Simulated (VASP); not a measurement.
# MgSe in VASP: notebook

The runs below take MgSe through single point, with PBEsol+D3(BJ).

Program: VASP 6.6.1. These are calculated values, not measurements. Logs are shortened: lines on timing, memory, paths and dates and some standing lists are left out, and cuts for length are marked.

### Step 1. The cell of the first run

The structure is cubic, space group Fm-3m (No. 225). The conventional cell has a = 5.451 Å, b = 5.451 Å, c = 5.451 Å, α = 90.00°, β = 90.00°, γ = 90.00°. Mg (site symmetry m-3m) has 6 Se at 2.73 Å within 3.6 Å. Se (site symmetry m-3m) has 6 Mg at 2.73 Å within 3.6 Å.

### Step 2. Single point, PBEsol+D3(BJ)

File INCAR:

```
SYSTEM = MgSe
PREC     = Accurate       ! precision mode
ENCUT    = 600            ! plane-wave cutoff, eV
EDIFF    = 1E-6           ! SCF threshold, eV
ISMEAR   = -1             ! smearing method
SIGMA    = 0.02           ! smearing width, eV
LREAL    = .False.        ! projectors in reciprocal space
LASPH    = .True.         ! aspherical terms in the spheres
NELM     = 120            ! most SCF steps
ALGO     = Normal         ! electronic algorithm
ISIF     = 2              ! what is computed and relaxed
LWAVE    = .False.        ! write WAVECAR
LCHARG   = .False.        ! write CHGCAR
GGA      = PS             ! functional
IVDW     = 12             ! dispersion correction
NBANDS   = 11             ! bands
GGA_COMPAT= .False.
```

File KPOINTS:

```
regular mesh
0
Gamma
  6 6 6
  0 0 0
```

File POSCAR:

```
MgSe
1.0
    0.0000000000      2.7255000000      2.7255000000
    2.7255000000      0.0000000000      2.7255000000
    2.7255000000      2.7255000000      0.0000000000
Mg Se
1 1
Direct
    0.0000000000      0.0000000000      0.0000000000
    0.5000000000      0.5000000000      0.5000000000
```

Potentials or basis: VASP PAW PBE potentials, release 64 (Mg, Se).

Run with:

```sh
$ cat potpaw_PBE.64/Mg/POTCAR potpaw_PBE.64/Se/POTCAR > POTCAR
$ mpirun -np 1 vasp_std > vasp.out
```

OUTCAR:

```text
SYSTEM = MgSe
   PREC = Accurate
   ENCUT = 600
   EDIFF = 1E-6
   ISMEAR = -1
   LREAL = .False.
   LASPH = .True.
   NELM = 120
   ISIF = 2
   GGA = PS
   IVDW = 12
 IVDW          = 12

 ion  position               nearest neighbor table
   1  0.000  0.000  0.000-   2 2.73   2 2.73   2 2.73   2 2.73   2 2.73   2 2.73
   2  0.500  0.500  0.500-   1 2.73   1 2.73   1 2.73   1 2.73   1 2.73   1 2.73

  LATTYP: Found a face centered cubic cell.
 ALAT       =     5.4510000000

  Lattice vectors:

 A1 = (   0.0000000000,   2.7255000000,   2.7255000000)
 A2 = (   2.7255000000,   0.0000000000,   2.7255000000)
 A3 = (   2.7255000000,   2.7255000000,   0.0000000000)

Analysis of symmetry for initial positions (statically):
=====================================================================
 Subroutine PRICEL returns:
 Original cell was already a primitive cell.

 Routine SETGRP: Setting up the symmetry group for a
 face centered cubic supercell.

 Subroutine GETGRP returns: Found 48 space group operations
 (whereof 48 operations were pure point group operations)
 out of a pool of 48 trial point group operations.

The static configuration has the point symmetry O_h .

Analysis of symmetry for dynamics (positions and initial velocities):
=====================================================================
 Subroutine PRICEL returns:
 Original cell was already a primitive cell.

 Routine SETGRP: Setting up the symmetry group for a
 face centered cubic supercell.

 Subroutine GETGRP returns: Found 48 space group operations
 (whereof 48 operations were pure point group operations)
 out of a pool of 48 trial point group operations.

The dynamic configuration has the point symmetry O_h .

 Subroutine INISYM returns: Found 48 space group operations
 (whereof 48 operations are pure point group operations),
 and found     1 'primitive' translations

----------------------------------------------------------------------------------------

                                     Primitive cell

  volume of cell :      40.4919

  direct lattice vectors                    reciprocal lattice vectors
     0.000000000  2.725500000  2.725500000    -0.183452578  0.183452578  0.183452578
     2.725500000  0.000000000  2.725500000     0.183452578 -0.183452578  0.183452578
     2.725500000  2.725500000  0.000000000     0.183452578  0.183452578 -0.183452578

  length of vectors
     3.854439064  3.854439064  3.854439064     0.317749185  0.317749185  0.317749185

  position of ions in fractional coordinates (direct lattice)
     0.000000000  0.000000000  0.000000000
     0.500000000  0.500000000  0.500000000

  ion indices of the primitive-cell ions
   primitive index   ion index
                 1           1
                 2           2

----------------------------------------------------------------------------------------

 KPOINTS: regular mesh

Automatic generation of k-mesh.
 Grid dimensions read from file:
 generate k-points for:    6    6    6

 Generating k-lattice:

  Cartesian coordinates                     Fractional coordinates (reciprocal lattice)
    -0.030575430  0.030575430  0.030575430     0.166666667  0.000000000  0.000000000
     0.030575430 -0.030575430  0.030575430     0.000000000  0.166666667  0.000000000
     0.030575430  0.030575430 -0.030575430     0.000000000  0.000000000  0.166666667

  Length of vectors
     0.052958198  0.052958198  0.052958198

  Shift w.r.t. Gamma in fractional coordinates (k-lattice)
     0.000000000  0.000000000  0.000000000

 Subroutine IBZKPT returns following result:
 ===========================================

 Found     16 irreducible k-points:

 Following reciprocal coordinates:
            Coordinates               Weight
  0.000000  0.000000  0.000000      1.000000
  0.166667  0.000000  0.000000      8.000000
  0.333333  0.000000  0.000000      8.000000
  0.500000  0.000000  0.000000      4.000000
  0.166667  0.166667  0.000000      6.000000
  0.333333  0.166667  0.000000     24.000000
[... 8 lines left out ...]
 -0.333333  0.333333  0.166667     24.000000
 -0.333333  0.500000  0.166667     12.000000
   k-points           NKPTS =     16   k-points in BZ     NKDIM =     16   number of bands    NBANDS=     11
   number of dos      NEDOS =    301   number of ions     NIONS =      2
   total plane-waves  NPLWV =  32768
   dimension x,y,z NGX =    32 NGY =   32 NGZ =   32
   dimension x,y,z NGXF=    64 NGYF=   64 NGZF=   64
   ions per type =               1   1
   NGX,Y,Z   is equivalent  to a cutoff of  13.80, 13.80, 13.80 a.u.
   NGXF,Y,Z  is equivalent  to a cutoff of  27.60, 27.60, 27.60 a.u.
 SYSTEM =  MgSe
   PREC   = accura    normal or accurate (medium, high low for compatibility)
   ISTART =      0    job   : 0-new  1-cont  2-samecut
   ICHARG =      2    charge: 1-file 2-atom 10-const
   ISPIN  =      1    spin polarized calculation?
   LNONCOLLINEAR =      F non collinear calculations
   LSORBIT =      F    spin-orbit coupling
   LASPH  =      T    aspherical Exc in radial PAW
   ENCUT  =  600.0 eV  44.10 Ry    6.64 a.u.   7.70  7.70  7.70*2*pi/ulx,y,z
   NELM   =    120;   NELMIN=  2; NELMDL= -5     # of ELM steps
   EDIFF  = 0.1E-05   stopping-criterion for ELM
   LREAL  =      F    real-space projection
   EDIFFG = 0.1E-04   stopping-criterion for IOM
   NSW    =      0    number of steps for IOM
   IBRION =     -1    ionic relax: 0-MD 1-quasi-New 2-CG
   NFREE  =      0    steps in history (QN), initial steepest desc. (CG)
   ISIF   =      2    stress and relaxation
   ISYM   =      2    0-nonsym 1-usesym 2-fastsym
   POTIM  = 0.5000    time-step for ionic-motion
   TEBEG  =    0.0;   TEEND  =   0.0 temperature during run
   PSTRESS=    0.0 pullay stress
   NELECT =       8.0000    total number of electrons
   NUPDOWN=      -1.0000    fix difference up-down
   EMIN   =  10.00;   EMAX   =-10.00  energy-range for DOS
   EFERMI =   0.00;   METHOD = LEGACY
   ISMEAR =    -1;   SIGMA  =   0.02  broadening in eV -4-tet -1-fermi 0-gaus
   EFERMI_NEDOS =   21; number of points for ismear=-14 and -15
   IALGO  =     38    algorithm
   IMIX   =      4    mixing-type and parameters
     AMIX     =   0.40;   BMIX     =  1.00
     AMIX_MAG =   1.60;   BMIX_MAG =  1.00
  volume/ion in A,a.u.               =      20.25       136.63
  Fermi-wavevector in a.u.,A,eV,Ry     =   0.953488  1.801831 12.369596  0.909140
  Thomas-Fermi vector in A             =   2.082148
   LORBIT       =      0    0 simple, 1 ext, 2 COOP (PROOUT), +10 PAW based schemes
   GGA     = PS    functional components
   LHFCALC =     F    Hartree Fock is set to
   AEXX    =    0.0000 exact exchange contribution
   IVDW    =    12    specifies the selected vdW correction
   LEPSILON=     F    determine dielectric tensor
   LRPA    =     F    only Hartree local field effects (RPA)
 non-spin polarized calculation
  energy-cutoff  :      600.00
  volume of cell :       40.49
 maximum number of plane-waves:      1363
   NGX = 15   NGY = 15   NGZ = 15

 number of electron       8.0000000 magnetization

 Free energy of the ion-electron system (eV)
  ---------------------------------------------------
  ext. energy  EPLUGINS =         0.00000000
  ---------------------------------------------------
  free energy    TOTEN  =        -8.10087348 eV

  energy without entropy =       -8.10087348  energy(sigma->0) =       -8.10087348

 E-fermi :   3.5440     XC(G=0):  -9.6190

 val. band max:        3.1475474493   @ k =   0.0000   0.0000   0.0000
 cond. band min:       4.9057030834   @ k =   0.5000   0.5000   0.0000
 fundamental gap:      1.7581556341
 Fermi energy:         3.5440417279

 k-point     1 :       0.0000    0.0000    0.0000
  band No.  band energies     occupation
      1      -9.8237      2.00000
      2       3.1475      2.00000
      3       3.1475      2.00000
      4       3.1475      2.00000
      5       5.6458      0.00000
      6      10.4770      0.00000
      7      10.4770      0.00000
      8      10.4770      0.00000
      9      13.0856      0.00000
     10      13.0856      0.00000
     11      13.9371      0.00000

 k-point     2 :       0.1667    0.0000    0.0000
  band No.  band energies     occupation
      1      -9.5907      2.00000
      2       1.2904      2.00000
      3       2.9765      2.00000
      4       2.9765      2.00000
      5       6.9524      0.00000
      6      10.1924      0.00000
      7      10.6670      0.00000
      8      10.6670      0.00000
      9      11.9861      0.00000
     10      11.9861      0.00000
     11      13.5751      0.00000

 k-point     3 :       0.3333    0.0000    0.0000
  band No.  band energies     occupation
      1      -9.0375      2.00000
      2      -0.9117      2.00000
      3       2.6843      2.00000
      4       2.6843      2.00000
      5       7.0442      0.00000
      6       9.6354      0.00000
      7       9.6354      0.00000
      8      11.7043      0.00000
      9      12.9627      0.00000
     10      13.8700      0.00000
     11      13.8700      0.00000

 k-point     4 :       0.5000    0.0000    0.0000
  band No.  band energies     occupation
      1      -8.6939      2.00000
      2      -1.8492      2.00000
      3       2.5570      2.00000
      4       2.5570      2.00000
      5       6.8510      0.00000
      6       9.1858      0.00000
      7       9.1858      0.00000
      8      11.7390      0.00000
      9      14.4631      0.00000
     10      16.9299      0.00000
     11      16.9299      0.00000
[... 127 lines left out ...]
 k-point    14 :       0.5000    0.3333    0.1667
  band No.  band energies     occupation
      1      -8.6628      2.00000
      2      -0.7384      2.00000
      3       0.8251      2.00000
      4       1.8162      2.00000
      5       7.5155      0.00000
      6       9.2417      0.00000
      7       9.5813      0.00000
      8      12.3011      0.00000
      9      13.9366      0.00000
     10      16.4100      0.00000
     11      17.3766      0.00000

 k-point    15 :      -0.3333    0.3333    0.1667
  band No.  band energies     occupation
      1      -8.4306      2.00000
      2      -0.9473      2.00000
      3       0.2986      2.00000
      4       1.4270      2.00000
      5       7.6682      0.00000
      6       9.0447      0.00000
      7      11.3800      0.00000
      8      11.4024      0.00000
      9      14.0912      0.00000
     10      15.6464      0.00000
     11      18.2590      0.00000

 k-point    16 :      -0.3333    0.5000    0.1667
  band No.  band energies     occupation
      1      -8.3419      2.00000
      2      -0.7333      2.00000
      3       0.4305      2.00000
      4       0.7253      2.00000
      5       6.7002      0.00000
      6       8.8440      0.00000
      7      11.2875      0.00000
      8      12.5408      0.00000
      9      15.6679      0.00000
     10      16.9465      0.00000
     11      17.7163      0.00000

------------------------ aborting loop because EDIFF is reached ----------------------------------------

 Edisp (eV)   -0.65753

 E8    (eV) :    -0.4247

  FORCE on cell =-STRESS in cart. coord.  units (eV):
  Direction    XX          YY          ZZ          XY          YZ          ZX
  --------------------------------------------------------------------------------------
  -------------------------------------------------------------------------------------
  Total      -0.68692    -0.68692    -0.68692     0.00000     0.00000    -0.00000
  in kB     -27.17998   -27.17998   -27.17998     0.00000     0.00000    -0.00000
  external pressure =      -27.18 kB  Pullay stress =        0.00 kB

 VOLUME and BASIS-vectors are now :
 -----------------------------------------------------------------------------
  energy-cutoff  :      600.00
  volume of cell :       40.49
      direct lattice vectors                 reciprocal lattice vectors
     0.000000000  2.725500000  2.725500000    -0.183452578  0.183452578  0.183452578
     2.725500000  0.000000000  2.725500000     0.183452578 -0.183452578  0.183452578
     2.725500000  2.725500000  0.000000000     0.183452578  0.183452578 -0.183452578

 POSITION                                       TOTAL-FORCE (eV/Angst)
 -----------------------------------------------------------------------------------
      0.00000      0.00000      0.00000        -0.000000     -0.000000      0.000000
      2.72550      2.72550      2.72550         0.000000      0.000000     -0.000000
 -----------------------------------------------------------------------------------
    total drift:                               -0.000000     -0.000000      0.000000

  FREE ENERGIE OF THE ION-ELECTRON SYSTEM (eV)
  ---------------------------------------------------
  free  energy   TOTEN  =        -8.7584013564 eV

  energy  without entropy=       -8.7584013564  energy(sigma->0) =       -8.75840136
```

Wall time 13 s (1 thread of AMD EPYC 7R13, shared host); peak memory 0.15 GiB.

What came out:

```yaml
Free_energy: -8.7584 eV
Pressure: -2.7 GPa
Band_gap_on_the_k_mesh: 1.76 eV, indirect (least direct gap 2.50 eV)
Dispersion_energy_per_atom: -0.329 eV
```

Levels at points of the mesh, in eV from the valence-band top:
```csv
k point,band 2,band 3,band 4,band 5,band 6,band 7
"(0.00, 0.00, 0.00)",0.00,0.00,0.00,2.50,7.33,7.33
"(0.50, 0.00, 0.00)",-5.00,-0.59,-0.59,3.70,6.04,6.04
"(0.50, 0.50, 0.00)",-4.32,-1.81,-1.81,1.76,3.84,11.64
```

Caveat: the PAW data sets were made with another functional, which shifts forces and pressure a little. A k mesh can miss the band edges.

### Step 3. Single point, PBEsol+D3(BJ)

File INCAR:

```
ALGO = Normal
EDIFF = 1E-6
ENCUT = 600
GGA = PS
GGA_COMPAT = F
ISIF = 2
ISMEAR = -1
IVDW = 12
LASPH = T
LCHARG = T
LELF = T
LREAL = F
LVHAR = T
LWAVE = F
NBANDS = 11
NELM = 120
PREC = Accurate
SIGMA = 0.02
```

File KPOINTS:

```
k-points
0
Gamma
  6 6 6
```

File POSCAR:

```
MgSe
1.0
   -0.0545100000      2.6982450000      2.6982450000
    2.6982450000     -0.0545100000      2.6982450000
    2.6982450000      2.6982450000     -0.0545100000
Mg Se
1 1
Direct
    0.0000000000      0.0000000000      0.0000000000
    0.5000000000      0.5000000000      0.5000000000
```

Potentials or basis: VASP PAW PBE potentials, release 64 (Mg, Se).

Run with:

```sh
$ cat potpaw_PBE.64/Mg/POTCAR potpaw_PBE.64/Se/POTCAR > POTCAR
$ mpirun -np 1 vasp_std > vasp.out
```

It took 25 s on 1 thread of AMD EPYC 7R13, shared host; peak memory 0.16 GiB.

Results (log left out):

- Free energy: -8.7521 eV
- Pressure: -2.7 GPa
- Band gap on the k mesh: 1.56 eV, indirect (least direct gap 2.30 eV)
- Dispersion energy per atom: -0.329 eV

Stress tensor (GPa, compression positive):
```
-2.70  0.84  0.84
 0.84 -2.70  0.84
 0.84  0.84 -2.70
```

Levels at points of the mesh, in eV from the valence-band top:
```tsv
k point	band 1	band 2	band 3	band 4	band 5	band 6	band 7	band 8	band 9
(0.00, 0.00, 0.00)	-13.16	-0.28	-0.28	0.00	2.30	6.98	6.98	7.50	9.76
(0.50, 0.00, 0.00)	-12.05	-5.22	-0.80	-0.65	3.57	5.81	6.07	8.46	11.02
(0.50, 0.50, 0.00)	-11.70	-4.51	-2.12	-1.86	1.56	3.66	11.30	11.89	12.08
(0.50, 0.50, 0.50)	-11.96	-5.09	-0.92	-0.92	3.32	5.63	5.63	8.22	11.31
```

Caveat: the PAW data sets were made with another functional, which shifts forces and pressure a little.

### Step 4. Single point, PBEsol+D3(BJ)

File INCAR:

```
SYSTEM = MgSe
PREC = Accurate
ENCUT = 600
EDIFF = 1E-6
ISMEAR = -1
SIGMA = 0.02
LREAL = .FALSE.
LASPH = .TRUE.
NELM = 120
ALGO = Normal
ISIF = 2
LWAVE = .FALSE.
LCHARG = .TRUE.
GGA = PS
IVDW = 12
LELF = .TRUE.
LVHAR = .TRUE.
NBANDS = 11
GGA_COMPAT = .FALSE.
```

File KPOINTS:

```
regular mesh
0
G
  6 6 6
  0 0 0
```

File POSCAR:

```
MgSe
1.0
   -0.0272550000      2.7118725000      2.7118725000
    2.7118725000     -0.0272550000      2.7118725000
    2.7118725000      2.7118725000     -0.0272550000
Mg Se
1 1
Direct
    0.0000000000      0.0000000000      0.0000000000
    0.5000000000      0.5000000000      0.5000000000
```

Run with:

```sh
$ cat potpaw_PBE.64/Mg/POTCAR potpaw_PBE.64/Se/POTCAR > POTCAR
$ mpirun -np 1 vasp_std > vasp.out
```

Run time: 24 s. Hardware: 1 thread of AMD EPYC 7R13, shared host; peak memory 0.16 GiB.

Results (log left out):

```yaml
Free_energy: -8.7568 eV
Pressure: -2.7 GPa
Band_gap_on_the_k_mesh: 1.66 eV, indirect (least direct gap 2.40 eV)
Dispersion_energy_per_atom: -0.329 eV
```

Stress tensor (GPa, compression positive):
```
-2.71  0.43  0.43
 0.43 -2.71  0.43
 0.43  0.43 -2.71
```

Levels at points of the mesh, in eV from the valence-band top:
```tsv
k point	band 1	band 2	band 3	band 4	band 5	band 6	band 7	band 8
(0.00, 0.00, 0.00)	-13.07	-0.14	-0.14	0.00	2.40	7.15	7.15	7.41
(0.50, 0.00, 0.00)	-11.95	-5.11	-0.70	-0.62	3.64	5.92	6.05	8.53
(0.50, 0.50, 0.00)	-11.61	-4.41	-1.97	-1.84	1.66	3.74	11.50	12.00
(0.50, 0.50, 0.50)	-11.90	-5.04	-0.76	-0.76	3.51	5.83	5.83	8.41
```

Caveat: the PAW data sets were made with another functional, which shifts forces and pressure a little. A k mesh can miss the band edges.

### Step 5. Overview

```tsv
cell	gap on the mesh (eV)	pressure (GPa)
a = 3.854 Å, angles 60.0°, 2 atoms	1.76	-2.7
a = 3.816 Å, angles 61.3°, 2 atoms	1.56	-2.7
a = 3.835 Å, angles 60.7°, 2 atoms	1.66	-2.7
```

Alike in all rows: task single point; level PBEsol+D3(BJ); potentials or basis VASP PAW PBE potentials, release 64 (Mg, Se); no spin polarisation; k mesh 6 × 6 × 6; cutoff (eV) 600; smearing fermi-dirac 0.02 eV.

Caveats: the PAW data sets were made with another functional, which shifts forces and pressure a little.

Absolute energies hang on the potentials; compare differences alone.
